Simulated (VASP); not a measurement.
# PbS (Fm-3m) in VASP: single point with r2SCAN

Aim: the single point of PbS with r2SCAN.

Program: VASP 6.6.1. These are calculated values, not measurements. Logs are shortened: lines on timing, memory, paths and dates and some standing lists are left out, and cuts for length are marked.

## 1. The cell of the first run

The structure is cubic, space group Fm-3m (No. 225). Conventional cell: a = 5.941 Å, b = 5.941 Å, c = 5.941 Å, α = 90.00°, β = 90.00°, γ = 90.00°. Within 3.9 Å of Pb (site symmetry m-3m) lie 6 S at 2.97 Å. S (site symmetry m-3m) has 6 Pb at 2.97 Å within 3.9 Å.

## 2. Single point, r2SCAN

Contents of POSCAR:

```
PbS
1.0
    0.0000000000      2.9705683269      2.9705683269
    2.9705683269      0.0000000000      2.9705683269
    2.9705683269      2.9705683269      0.0000000000
Pb S
1 1
Direct
    0.0000000000      0.0000000000      0.0000000000
    0.5000000000      0.5000000000      0.5000000000
```

Contents of INCAR.step1:

```
PREC = Accurate
ENCUT = 550
ISMEAR = 0
SIGMA = 0.01
LREAL = F
LASPH = T
NELM = 120
NBANDS = 17
GGA = PE
ALGO = Normal
EDIFF = 1E-5
LWAVE = T
LCHARG = F
GGA_COMPAT = F
```

Contents of INCAR.step2:

```
PREC = Accurate
ENCUT = 550
EDIFF = 1E-6
ISMEAR = 0
SIGMA = 0.01
LREAL = F
LASPH = T
NELM = 120
ALGO = Normal
ISIF = 2
LWAVE = F
LCHARG = F
METAGGA = R2SCAN
LMIXTAU = T
NBANDS = 17
ISTART = 1
GGA_COMPAT = F
```

Contents of KPOINTS:

```
Automatic mesh
0
Gamma
  6 6 6
```

Potentials or basis: VASP PAW PBE potentials, release 64 (Pb_d, S).

The run is started by

```
$ cat potpaw_PBE.64/Pb_d/POTCAR potpaw_PBE.64/S/POTCAR > POTCAR
$ cp INCAR.step1 INCAR
$ mpirun -np 1 vasp_std > vasp.out
$ cp INCAR.step2 INCAR
$ mpirun -np 1 vasp_std > vasp.out
```

OUTCAR:

```text
PREC = Accurate
   ENCUT = 550
   EDIFF = 1E-6
   ISMEAR = 0
   LREAL = F
   LASPH = T
   NELM = 120
   ISIF = 2
   METAGGA = R2SCAN
   ISTART = 1

 ion  position               nearest neighbor table
   1  0.000  0.000  0.000-   2 2.97   2 2.97   2 2.97   2 2.97   2 2.97   2 2.97
   2  0.500  0.500  0.500-   1 2.97   1 2.97   1 2.97   1 2.97   1 2.97   1 2.97

  LATTYP: Found a face centered cubic cell.
 ALAT       =     5.9411366538

  Lattice vectors:

 A1 = (   0.0000000000,   2.9705683269,   2.9705683269)
 A2 = (   2.9705683269,   0.0000000000,   2.9705683269)
 A3 = (   2.9705683269,   2.9705683269,   0.0000000000)

Analysis of symmetry for initial positions (statically):
=====================================================================
 Subroutine PRICEL returns:
 Original cell was already a primitive cell.

 Routine SETGRP: Setting up the symmetry group for a
 face centered cubic supercell.

 Subroutine GETGRP returns: Found 48 space group operations
 (whereof 48 operations were pure point group operations)
 out of a pool of 48 trial point group operations.

The static configuration has the point symmetry O_h .

Analysis of symmetry for dynamics (positions and initial velocities):
=====================================================================
 Subroutine PRICEL returns:
 Original cell was already a primitive cell.

 Routine SETGRP: Setting up the symmetry group for a
 face centered cubic supercell.

 Subroutine GETGRP returns: Found 48 space group operations
 (whereof 48 operations were pure point group operations)
 out of a pool of 48 trial point group operations.

The dynamic configuration has the point symmetry O_h .

 Subroutine INISYM returns: Found 48 space group operations
 (whereof 48 operations are pure point group operations),
 and found     1 'primitive' translations

----------------------------------------------------------------------------------------

                                     Primitive cell

  volume of cell :      52.4262

  direct lattice vectors                    reciprocal lattice vectors
     0.000000000  2.970568327  2.970568327    -0.168317960  0.168317960  0.168317960
     2.970568327  0.000000000  2.970568327     0.168317960 -0.168317960  0.168317960
     2.970568327  2.970568327  0.000000000     0.168317960  0.168317960 -0.168317960

  length of vectors
     4.201018016  4.201018016  4.201018016     0.291535258  0.291535258  0.291535258

  position of ions in fractional coordinates (direct lattice)
     0.000000000  0.000000000  0.000000000
     0.500000000  0.500000000  0.500000000

  ion indices of the primitive-cell ions
   primitive index   ion index
                 1           1
                 2           2

----------------------------------------------------------------------------------------

 KPOINTS: Automatic mesh

Automatic generation of k-mesh.
 Grid dimensions read from file:
 generate k-points for:    6    6    6

 Generating k-lattice:

  Cartesian coordinates                     Fractional coordinates (reciprocal lattice)
    -0.028052993  0.028052993  0.028052993     0.166666667  0.000000000  0.000000000
     0.028052993 -0.028052993  0.028052993     0.000000000  0.166666667  0.000000000
     0.028052993  0.028052993 -0.028052993     0.000000000  0.000000000  0.166666667

  Length of vectors
     0.048589210  0.048589210  0.048589210

  Shift w.r.t. Gamma in fractional coordinates (k-lattice)
     0.000000000  0.000000000  0.000000000

 Subroutine IBZKPT returns following result:
 ===========================================

 Found     16 irreducible k-points:

 Following reciprocal coordinates:
            Coordinates               Weight
  0.000000  0.000000  0.000000      1.000000
  0.166667  0.000000  0.000000      8.000000
  0.333333  0.000000  0.000000      8.000000
  0.500000  0.000000  0.000000      4.000000
  0.166667  0.166667  0.000000      6.000000
  0.333333  0.166667  0.000000     24.000000
[... 8 lines left out ...]
 -0.333333  0.333333  0.166667     24.000000
 -0.333333  0.500000  0.166667     12.000000
   k-points           NKPTS =     16   k-points in BZ     NKDIM =     16   number of bands    NBANDS=     17
   number of dos      NEDOS =    301   number of ions     NIONS =      2
   total plane-waves  NPLWV =  32768
   dimension x,y,z NGX =    32 NGY =   32 NGZ =   32
   dimension x,y,z NGXF=    64 NGYF=   64 NGZF=   64
   ions per type =               1   1
   NGX,Y,Z   is equivalent  to a cutoff of  12.66, 12.66, 12.66 a.u.
   NGXF,Y,Z  is equivalent  to a cutoff of  25.33, 25.33, 25.33 a.u.
 SYSTEM =  unknown system
   PREC   = accura    normal or accurate (medium, high low for compatibility)
   ISTART =      1    job   : 0-new  1-cont  2-samecut
   ICHARG =      0    charge: 1-file 2-atom 10-const
   ISPIN  =      1    spin polarized calculation?
   LNONCOLLINEAR =      F non collinear calculations
   LSORBIT =      F    spin-orbit coupling
   LASPH  =      T    aspherical Exc in radial PAW
   ENCUT  =  550.0 eV  40.42 Ry    6.36 a.u.   8.03  8.03  8.03*2*pi/ulx,y,z
   NELM   =    120;   NELMIN=  2; NELMDL=  0     # of ELM steps
   EDIFF  = 0.1E-05   stopping-criterion for ELM
   LREAL  =      F    real-space projection
   EDIFFG = 0.1E-04   stopping-criterion for IOM
   NSW    =      0    number of steps for IOM
   IBRION =     -1    ionic relax: 0-MD 1-quasi-New 2-CG
   NFREE  =      0    steps in history (QN), initial steepest desc. (CG)
   ISIF   =      2    stress and relaxation
   ISYM   =      2    0-nonsym 1-usesym 2-fastsym
   POTIM  = 0.5000    time-step for ionic-motion
   TEBEG  =    0.0;   TEEND  =   0.0 temperature during run
   PSTRESS=    0.0 pullay stress
   NELECT =      20.0000    total number of electrons
   NUPDOWN=      -1.0000    fix difference up-down
   EMIN   =  10.00;   EMAX   =-10.00  energy-range for DOS
   EFERMI =   0.00;   METHOD = LEGACY
   ISMEAR =     0;   SIGMA  =   0.01  broadening in eV -4-tet -1-fermi 0-gaus
   EFERMI_NEDOS =   21; number of points for ismear=-14 and -15
   IALGO  =     38    algorithm
   IMIX   =      4    mixing-type and parameters
     AMIX     =   0.40;   BMIX     =  1.00
     AMIX_MAG =   1.60;   BMIX_MAG =  1.00
  volume/ion in A,a.u.               =      26.21       176.89
  Fermi-wavevector in a.u.,A,eV,Ry     =   1.187322  2.243714 19.180598  1.409734
  Thomas-Fermi vector in A             =   2.323476
   LORBIT       =      0    0 simple, 1 ext, 2 COOP (PROOUT), +10 PAW based schemes
   METAGGA = R2SCAN    functional components
   LHFCALC =     F    Hartree Fock is set to
   AEXX    =    0.0000 exact exchange contribution
   IVDW    =     0    specifies the selected vdW correction
   LEPSILON=     F    determine dielectric tensor
   LRPA    =     F    only Hartree local field effects (RPA)
 non-spin polarized calculation
 Gauss-broadening in eV      SIGMA  =   0.01
  energy-cutoff  :      550.00
  volume of cell :       52.43
 maximum number of plane-waves:      1572
   NGX = 17   NGY = 17   NGZ = 17

 number of electron      19.9999999 magnetization

 Free energy of the ion-electron system (eV)
  ---------------------------------------------------
  ext. energy  EPLUGINS =         0.00000000
  ---------------------------------------------------
  free energy    TOTEN  =       -65.61026767 eV

  energy without entropy =      -65.61026767  energy(sigma->0) =      -65.61026767

 E-fermi :   5.7299     XC(G=0): -10.2311

 val. band max:        5.6370950657   @ k =   0.5000   0.0000   0.0000
 cond. band min:       6.2777649989   @ k =   0.5000   0.0000   0.0000
 fundamental gap:      0.6406699332
 Fermi energy:         5.7298897136

 k-point     1 :       0.0000    0.0000    0.0000
  band No.  band energies     occupation
      1     -11.8059      2.00000
      2     -11.8059      2.00000
      3     -11.8059      2.00000
      4     -11.7900      2.00000
      5     -11.7900      2.00000
      6      -8.5342      2.00000
[... 9 lines left out ...]
     16      12.7857      0.00000
     17      14.7126      0.00000

 k-point     2 :       0.1667    0.0000    0.0000
  band No.  band energies     occupation
      1     -11.8048      2.00000
      2     -11.8041      2.00000
      3     -11.8041      2.00000
      4     -11.7890      2.00000
      5     -11.7890      2.00000
      6      -8.2979      2.00000
[... 9 lines left out ...]
     16      13.4089      0.00000
     17      16.6421      0.00000

 k-point     3 :       0.3333    0.0000    0.0000
  band No.  band energies     occupation
      1     -11.8178      2.00000
      2     -11.8178      2.00000
      3     -11.8033      2.00000
      4     -11.7691      2.00000
      5     -11.7691      2.00000
      6      -7.7040      2.00000
[... 9 lines left out ...]
     16      14.8587      0.00000
     17      18.4564      0.00000

 k-point     4 :       0.5000    0.0000    0.0000
  band No.  band energies     occupation
      1     -11.8256      2.00000
      2     -11.8256      2.00000
      3     -11.8029      2.00000
      4     -11.7581      2.00000
      5     -11.7581      2.00000
      6      -7.2948      2.00000
[... 9 lines left out ...]
     16      16.2662      0.00000
     17      16.6716      0.00000

 k-point     5 :       0.1667    0.1667    0.0000
  band No.  band energies     occupation
      1     -11.8157      2.00000
      2     -11.8121      2.00000
      3     -11.7917      2.00000
      4     -11.7917      2.00000
      5     -11.7838      2.00000
      6      -8.2116      2.00000
[... 9 lines left out ...]
     16      14.6345      0.00000
     17      15.5732      0.00000

 k-point     6 :       0.3333    0.1667    0.0000
  band No.  band energies     occupation
      1     -11.8442      2.00000
      2     -11.8105      2.00000
      3     -11.7963      2.00000
      4     -11.7787      2.00000
      5     -11.7655      2.00000
      6      -7.7185      2.00000
[... 9 lines left out ...]
     16      15.7786      0.00000
     17      17.6328      0.00000

 k-point     7 :       0.5000    0.1667    0.0000
  band No.  band energies     occupation
      1     -11.8543      2.00000
      2     -11.8095      2.00000
      3     -11.7992      2.00000
      4     -11.7721      2.00000
      5     -11.7563      2.00000
      6      -7.1923      2.00000
[... 9 lines left out ...]
     16      16.5546      0.00000
     17      17.0283      0.00000

 k-point     8 :      -0.3333    0.1667    0.0000
  band No.  band energies     occupation
      1     -11.8384      2.00000
      2     -11.8142      2.00000
      3     -11.7959      2.00000
      4     -11.7704      2.00000
      5     -11.7693      2.00000
      6      -7.3369      2.00000
[... 9 lines left out ...]
     16      16.1761      0.00000
     17      17.4450      0.00000

 k-point     9 :      -0.1667    0.1667    0.0000
  band No.  band energies     occupation
      1     -11.8130      2.00000
      2     -11.8072      2.00000
      3     -11.8028      2.00000
      4     -11.7899      2.00000
      5     -11.7751      2.00000
      6      -7.9296      2.00000
[... 9 lines left out ...]
     16      15.2997      0.00000
     17      16.0204      0.00000

 k-point    10 :       0.3333    0.3333    0.0000
  band No.  band energies     occupation
      1     -11.9024      2.00000
      2     -11.8245      2.00000
      3     -11.7712      2.00000
      4     -11.7619      2.00000
      5     -11.7619      2.00000
      6      -7.3784      2.00000
[... 9 lines left out ...]
     16      17.1171      0.00000
     17      17.5880      0.00000

 k-point    11 :       0.5000    0.3333    0.0000
  band No.  band energies     occupation
      1     -11.9236      2.00000
      2     -11.8190      2.00000
      3     -11.7781      2.00000
      4     -11.7579      2.00000
      5     -11.7513      2.00000
      6      -6.9647      2.00000
[... 9 lines left out ...]
     16      17.5382      0.00000
     17      18.0441      0.00000

 k-point    12 :      -0.3333    0.3333    0.0000
  band No.  band energies     occupation
      1     -11.8901      2.00000
      2     -11.7961      2.00000
      3     -11.7948      2.00000
      4     -11.7733      2.00000
      5     -11.7601      2.00000
      6      -6.9354      2.00000
[... 9 lines left out ...]
     16      16.2921      0.00000
     17      18.1611      0.00000

 k-point    13 :       0.5000    0.5000    0.0000
  band No.  band energies     occupation
      1     -11.9594      2.00000
      2     -11.8307      2.00000
      3     -11.7649      2.00000
      4     -11.7464      2.00000
      5     -11.7464      2.00000
      6      -6.8366      2.00000
[... 9 lines left out ...]
     16      18.4278      0.00000
     17      18.4278      0.00000

 k-point    14 :       0.5000    0.3333    0.1667
  band No.  band energies     occupation
      1     -11.8766      2.00000
      2     -11.8067      2.00000
      3     -11.7964      2.00000
      4     -11.7662      2.00000
      5     -11.7625      2.00000
      6      -7.2298      2.00000
[... 9 lines left out ...]
     16      16.7732      0.00000
     17      17.1790      0.00000

 k-point    15 :      -0.3333    0.3333    0.1667
  band No.  band energies     occupation
      1     -11.8887      2.00000
      2     -11.8017      2.00000
      3     -11.7864      2.00000
      4     -11.7843      2.00000
      5     -11.7534      2.00000
      6      -6.9350      2.00000
[... 9 lines left out ...]
     16      17.5668      0.00000
     17      18.0594      0.00000

 k-point    16 :      -0.3333    0.5000    0.1667
  band No.  band energies     occupation
      1     -11.9253      2.00000
      2     -11.8105      2.00000
      3     -11.7823      2.00000
      4     -11.7683      2.00000
      5     -11.7463      2.00000
      6      -6.8136      2.00000
[... 9 lines left out ...]
     16      18.0941      0.00000
     17      18.4206      0.00000

------------------------ aborting loop because EDIFF is reached ----------------------------------------

  FORCE on cell =-STRESS in cart. coord.  units (eV):
  Direction    XX          YY          ZZ          XY          YZ          ZX
  --------------------------------------------------------------------------------------
  -------------------------------------------------------------------------------------
  Total        0.3217081      0.3217081      0.3217081      0.0000000      0.0000000      0.0000000
  in kB        9.8315949      9.8315949      9.8315949      0.0000000      0.0000000      0.0000000
  external PRESSURE =       9.8315949 kB  Pullay stress =       0.0000000 kB

 VOLUME and BASIS-vectors are now :
 -----------------------------------------------------------------------------
  energy-cutoff  :      550.00
  volume of cell :       52.43
      direct lattice vectors                 reciprocal lattice vectors
     0.000000000  2.970568327  2.970568327    -0.168317960  0.168317960  0.168317960
     2.970568327  0.000000000  2.970568327     0.168317960 -0.168317960  0.168317960
     2.970568327  2.970568327  0.000000000     0.168317960  0.168317960 -0.168317960

 POSITION                                       TOTAL-FORCE (eV/Angst)
 -----------------------------------------------------------------------------------
      0.00000      0.00000      0.00000         0.000000     -0.000000     -0.000000
      2.97057      2.97057      2.97057        -0.000000      0.000000      0.000000
 -----------------------------------------------------------------------------------
    total drift:                                0.000000     -0.000000     -0.000000

  FREE ENERGIE OF THE ION-ELECTRON SYSTEM (eV)
  ---------------------------------------------------
  free  energy   TOTEN  =       -65.6102676663 eV

  energy  without entropy=      -65.6102676663  energy(sigma->0) =      -65.61026767
```

Wall time 49 s (1 thread of Intel Xeon 8481C, shared host); peak memory 0.19 GiB.

Results:

```
Free energy            : -65.6103 eV
Pressure               : 1.0 GPa
Band gap on the k mesh : 0.64 eV
```

Levels at points of the mesh, in eV from the valence-band top:
| k point | band 7 | band 8 | band 9 | band 10 | band 11 | band 12 | band 13 | band 14 |
| --- | --- | --- | --- | --- | --- | --- | --- | --- |
| (0.00, 0.00, 0.00) | -6.11 | -2.31 | -2.31 | -2.31 | 5.54 | 5.54 | 5.54 | 7.15 |
| (0.50, 0.00, 0.00) | -9.08 | -1.91 | -1.91 | 0.00 | 0.64 | 2.19 | 2.19 | 9.16 |
| (0.50, 0.50, 0.00) | -7.36 | -5.34 | -3.58 | -3.58 | 4.17 | 5.99 | 6.07 | 6.07 |

Caveat: the PAW data sets were made with another functional, which shifts forces and pressure a little; spin-orbit coupling is left out, which moves the levels of the heavy elements. A k mesh can miss the band edges.
